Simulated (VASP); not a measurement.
# Be3Br (Cm) in VASP: a series of runs

Be3Br is run at these levels: PBE; tasks: single point.

All numbers are computed with VASP 6.6.1; they aren't measurements. Logs are shortened: lines on timing, memory, paths and dates and some standing lists are left out, and cuts for length are marked.

## (1) The cell of the first run

Symmetry: Cm, No. 8, monoclinic system. Conventional cell: a = 6.499 Å, b = 3.727 Å, c = 5.582 Å, α = 90.00°, β = 113.19°, γ = 90.00°. Be (site symmetry m) has 6 Be at 2.18 to 2.20 Å within 2.9 Å. Within 2.9 Å of Be (site symmetry m) lie 6 Be at 2.18 to 2.29 Å and 1 Br at 2.25 Å. Be (site symmetry m) has 6 Be at 2.19 to 2.29 Å and 1 Br at 2.25 Å within 2.9 Å. Br (site symmetry m) has 3 Be at 2.25 to 3.08 Å within 3.1 Å.

The cell was generated, and may not be a known phase.

## (2) Single point, PBE

INCAR reads:

```
ALGO     = Normal         # electronic algorithm
EDIFF    = 1E-6           # SCF threshold, eV
ENCUT    = 520            # plane-wave cutoff, eV
GGA      = PE             # functional
ISIF     = 2              # what is computed and relaxed
ISMEAR   = 0              # smearing method
LASPH    = T              # aspherical terms in the spheres
LCHARG   = T              # write CHGCAR
LELF     = T              # ELF
LREAL    = F              # projectors in reciprocal space
LVHAR    = T            
LWAVE    = F              # write WAVECAR
NBANDS   = 14             # bands
NELM     = 60             # most SCF steps
PREC     = Accurate       # precision mode
SIGMA    = 0.1            # smearing width, eV
```

KPOINTS reads:

```
k-points
0
Gamma
  6 6 4
```

POSCAR reads:

```
Be3Br
1.0
    3.2492612091     -1.8635509682      0.0011282965
    3.2492612091      1.8635509682      0.0011282965
   -2.2000763446      0.0000000000      5.1303176204
Be Br
3 1
Direct
    0.0409131162      0.0409131162      0.9023171851
    0.6839844787      0.6839844787      0.8341203644
    0.3975558079      0.3975558079      0.9752285296
    0.4716912626      0.4716912626      0.4038496349
```

Potentials or basis: VASP PAW PBE potentials, release 64 (Be, Br).

Run with:

```console
cat potpaw_PBE.64/Be/POTCAR potpaw_PBE.64/Br/POTCAR > POTCAR
mpirun -np 1 vasp_std > vasp.out
```

OUTCAR:

```text
EDIFF = 1E-6
   ENCUT = 520
   GGA = PE
   ISIF = 2
   ISMEAR = 0
   LASPH = T
   LREAL = F
   NELM = 60
   PREC = Accurate

 ion  position               nearest neighbor table
   1  0.041  0.041  0.902-   2 2.18   2 2.18   3 2.19   3 2.19   3 2.19   2 2.20
   2  0.684  0.684  0.834-   1 2.18   1 2.18   1 2.20   4 2.25   3 2.27   3 2.27   3 2.29
   3  0.398  0.398  0.975-   1 2.19   1 2.19   1 2.19   4 2.25   2 2.27   2 2.27   2 2.29
   4  0.472  0.472  0.404-   3 2.25   2 2.25

  LATTYP: Found a base centered monoclinic cell.
 ALAT       =     6.4985228100
 B/A-ratio  =     0.5735306385
 C/A-ratio  =     0.8589888470
 COS(beta)  =    -0.3938072842

  Lattice vectors:

 A1 = (   3.2492612091,  -1.8635509682,   0.0011282965)
 A2 = (   3.2492612091,   1.8635509682,   0.0011282965)
 A3 = (  -2.2000763446,   0.0000000000,   5.1303176204)

Analysis of symmetry for initial positions (statically):
=====================================================================
 Subroutine PRICEL returns:
 Original cell was already a primitive cell.

 Routine SETGRP: Setting up the symmetry group for a
 base centered monoclinic supercell.

 Subroutine GETGRP returns: Found  2 space group operations
 (whereof  2 operations were pure point group operations)
 out of a pool of  4 trial point group operations.

The static configuration has the point symmetry C_1h.

Analysis of symmetry for dynamics (positions and initial velocities):
=====================================================================
 Subroutine PRICEL returns:
 Original cell was already a primitive cell.

 Routine SETGRP: Setting up the symmetry group for a
 base centered monoclinic supercell.

 Subroutine GETGRP returns: Found  2 space group operations
 (whereof  2 operations were pure point group operations)
 out of a pool of  4 trial point group operations.

The dynamic configuration has the point symmetry C_1h.

 Subroutine INISYM returns: Found  2 space group operations
 (whereof  2 operations are pure point group operations),
 and found     1 'primitive' translations

----------------------------------------------------------------------------------------

                                     Primitive cell

  volume of cell :      62.1391

  direct lattice vectors                    reciprocal lattice vectors
     3.249261209 -1.863550968  0.001128296     0.153858223 -0.268304977  0.065980288
     3.249261209  1.863550968  0.001128296     0.153858223  0.268304977  0.065980288
[... 102 lines left out ...]
   EMIN   =  10.00;   EMAX   =-10.00  energy-range for DOS
   EFERMI =   0.00;   METHOD = LEGACY
   ISMEAR =     0;   SIGMA  =   0.10  broadening in eV -4-tet -1-fermi 0-gaus
   EFERMI_NEDOS =   21; number of points for ismear=-14 and -15
   IALGO  =     38    algorithm
   IMIX   =      4    mixing-type and parameters
     AMIX     =   0.40;   BMIX     =  1.00
     AMIX_MAG =   1.60;   BMIX_MAG =  1.00
  volume/ion in A,a.u.               =      15.53       104.83
  Fermi-wavevector in a.u.,A,eV,Ry     =   0.971854  1.836538 12.850704  0.944500
  Thomas-Fermi vector in A             =   2.102105
   LORBIT       =      0    0 simple, 1 ext, 2 COOP (PROOUT), +10 PAW based schemes
   GGA     = PE    functional components
   LHFCALC =     F    Hartree Fock is set to
   AEXX    =    0.0000 exact exchange contribution
   IVDW    =     0    specifies the selected vdW correction
   LEPSILON=     F    determine dielectric tensor
   LRPA    =     F    only Hartree local field effects (RPA)
 non-spin polarized calculation
 Gauss-broadening in eV      SIGMA  =   0.10
  energy-cutoff  :      520.00
  volume of cell :       62.14
 maximum number of plane-waves:      1690
   NGX = 13   NGY = 13   NGZ = 21

 number of electron      13.0000000 magnetization

 Free energy of the ion-electron system (eV)
  ---------------------------------------------------
  ext. energy  EPLUGINS =         0.00000000
  ---------------------------------------------------
  free energy    TOTEN  =       -12.18209148 eV

  energy without entropy =      -12.17655302  energy(sigma->0) =      -12.17932225

 E-fermi :   2.6232     XC(G=0):  -9.0113

 val. band max:        2.5408962755   @ k =   0.3333   0.0000   0.2500
 cond. band min:       2.6425653065   @ k =   0.3333   0.1667   0.2500
 fundamental gap:      0.1016690310
 Fermi energy:         2.6232458003

 k-point     1 :       0.0000    0.0000    0.0000
  band No.  band energies     occupation
      1     -12.7927      2.00000
      2      -3.3126      2.00000
      3      -3.1105      2.00000
      4       0.9940      2.00000
      5       1.0896      2.00000
      6       5.0101      0.00000
      7       5.2134      0.00000
      8       5.2688      0.00000
      9       5.5106      0.00000
     10       6.8239      0.00000
     11       8.5533      0.00000
     12      10.6404      0.00000
     13      11.3696      0.00000
     14      12.4505      0.00000
[... 377 lines left out ...]
      1     -12.5213      2.00000
      2      -3.8273      2.00000
      3      -1.3731      2.00000
      4      -0.2683      2.00000
      5       0.2665      2.00000
      6       1.8683      2.00000
      7       2.5303      1.81148
      8       5.1593      0.00000
      9       8.4510      0.00000
     10       8.6818      0.00000
     11       9.1146      0.00000
     12      10.4195      0.00000
     13      11.4521      0.00000
     14      12.4110      0.00000

 [... further k-points ...]

------------------------ aborting loop because EDIFF is reached ----------------------------------------

  FORCE on cell =-STRESS in cart. coord.  units (eV):
  Direction    XX          YY          ZZ          XY          YZ          ZX
  --------------------------------------------------------------------------------------
  -------------------------------------------------------------------------------------
  Total       -0.0536067      0.0049463      0.1445933      0.0000000      0.0000000      0.0008816
  in kB       -1.3821818      0.1275348      3.7281557      0.0000000      0.0000000      0.0227313
  external PRESSURE =       0.8245029 kB  Pullay stress =       0.0000000 kB

 VOLUME and BASIS-vectors are now :
 -----------------------------------------------------------------------------
  energy-cutoff  :      520.00
  volume of cell :       62.14
      direct lattice vectors                 reciprocal lattice vectors
     3.249261209 -1.863550968  0.001128296     0.153858223 -0.268304977  0.065980288
     3.249261209  1.863550968  0.001128296     0.153858223  0.268304977  0.065980288
    -2.200076345  0.000000000  5.130317620    -0.000067675  0.000000000  0.194890684

 POSITION                                       TOTAL-FORCE (eV/Angst)
 -----------------------------------------------------------------------------------
     -1.71929      0.00000      4.62927         0.014525      0.000000      0.005883
      2.60976      0.00000      4.28085        -0.024494      0.000000      0.008649
      0.43795      0.00000      5.00413         0.000750      0.000000     -0.009515
      2.17680      0.00000      2.07294         0.009218      0.000000     -0.005018
 -----------------------------------------------------------------------------------
    total drift:                               -0.000026      0.000000      0.000040

  FREE ENERGIE OF THE ION-ELECTRON SYSTEM (eV)
  ---------------------------------------------------
  free  energy   TOTEN  =       -12.1820914758 eV

  energy  without entropy=      -12.1765530200  energy(sigma->0) =      -12.17932225
```

Run time: 37 s. Hardware: 1 thread of Intel Xeon Platinum 8259CL at 2.50GHz (Skylake/Cascade Lake), shared host; peak memory 0.19 GiB.

What came out:

- Free energy: -12.1821 eV
- Pressure: 0.1 GPa
- Largest force: 0.026 eV/Å
- Band gap on the k mesh: zero (an odd number of electrons rules out a gap without spin polarisation)

Forces in eV/Å, atoms in the order of the input:
```
Be   0.015  0.000  0.006
Be  -0.024  0.000  0.009
Be   0.001  0.000 -0.010
Br   0.009  0.000 -0.005
```

Levels at points of the mesh, in eV from the Fermi level:
```
           k point  band 5  band 6  band 7  band 8  band 9  band 10
(0.00, 0.00, 0.00)   -1.53    2.39    2.59    2.65    2.89     4.20
(0.50, 0.00, 0.00)   -2.16   -1.79   -0.64    1.90    4.58     5.91
(0.50, 0.50, 0.00)   -2.58   -1.47    0.34    3.04    4.38     4.66
(0.00, 0.00, 0.50)   -1.62    0.29    2.47    2.47    2.96     3.37
(0.50, 0.00, 0.50)   -2.54   -1.53   -0.09    3.14    4.53     4.88
(0.50, 0.50, 0.50)   -2.05   -1.85   -0.72    1.88    4.64     5.82
```

## (3) Single point, PBE

This run uses another cell than the first one, of 15.48 Å³/atom.

INCAR reads:

```
SYSTEM = Be3Br
ALGO = Normal
EDIFF = 1E-6
ENCUT = 520
GGA = PE
ISIF = 2
ISMEAR = 0
LASPH = .TRUE.
LCHARG = .FALSE.
LREAL = .FALSE.
LWAVE = .FALSE.
NBANDS = 14
NELM = 80
PREC = Accurate
SIGMA = 0.1
```

KPOINTS reads:

```
k-points
0
G
  14 14 10
  0 0 0
```

POSCAR reads:

```
Be3Br
1.0
    3.2598561409     -1.8545265832      0.0024093169
    3.2598561409      1.8545265832      0.0024093169
   -2.2016579352      0.0000000000      5.1205936419
Be Br
3 1
Direct
    0.9579984570      0.9579984570      0.0972644571
    0.3149246577      0.3149246577      0.1660571049
    0.6021175892      0.6021175892      0.0249998589
    0.5308146307      0.5308146307      0.5961628651
```

Potentials or basis: VASP PAW PBE potentials, release 64 (Be, Br).

Run with:

```console
cat potpaw_PBE.64/Be/POTCAR potpaw_PBE.64/Br/POTCAR > POTCAR
mpirun -np 1 vasp_std > vasp.out
```

Run time: 5.3 min. Hardware: 1 thread of Intel Xeon Platinum 8259CL at 2.50GHz (Skylake/Cascade Lake), shared host; peak memory 0.52 GiB.

It converged, with:

- Free energy: -12.1846 eV
- Pressure: 0.1 GPa
- Band gap on the k mesh: zero (an odd number of electrons rules out a gap without spin polarisation)

Forces in eV/Å, atoms in the order of the input:
```
Be  -0.001  0.000  0.002
Be   0.000  0.000 -0.001
Be  -0.001  0.000 -0.002
Br   0.002  0.000  0.000
```

Levels at points of the mesh, in eV from the Fermi level:
```csv
k point,band 3,band 4,band 5,band 6,band 7,band 8,band 9,band 10,band 11,band 12
"(0.00, 0.00, 0.00)",-5.77,-1.69,-1.56,2.33,2.58,2.59,2.90,4.23,5.91,8.02
"(0.50, 0.00, 0.00)",-4.65,-3.75,-2.23,-1.83,-0.67,1.88,4.52,5.87,7.95,8.61
"(0.50, 0.50, 0.00)",-4.46,-3.95,-2.59,-1.49,0.36,2.99,4.41,4.66,7.60,8.64
"(0.00, 0.00, 0.50)",-2.23,-1.74,-1.65,0.27,2.44,2.48,2.90,3.36,6.52,8.58
"(0.50, 0.00, 0.50)",-4.43,-3.92,-2.59,-1.54,-0.17,3.13,4.53,4.88,7.11,8.41
"(0.50, 0.50, 0.50)",-4.69,-3.77,-2.07,-1.88,-0.70,1.84,4.68,5.83,8.09,9.37
```

The gap in the log of VASP goes by the Fermi energy; the results here count the filled bands.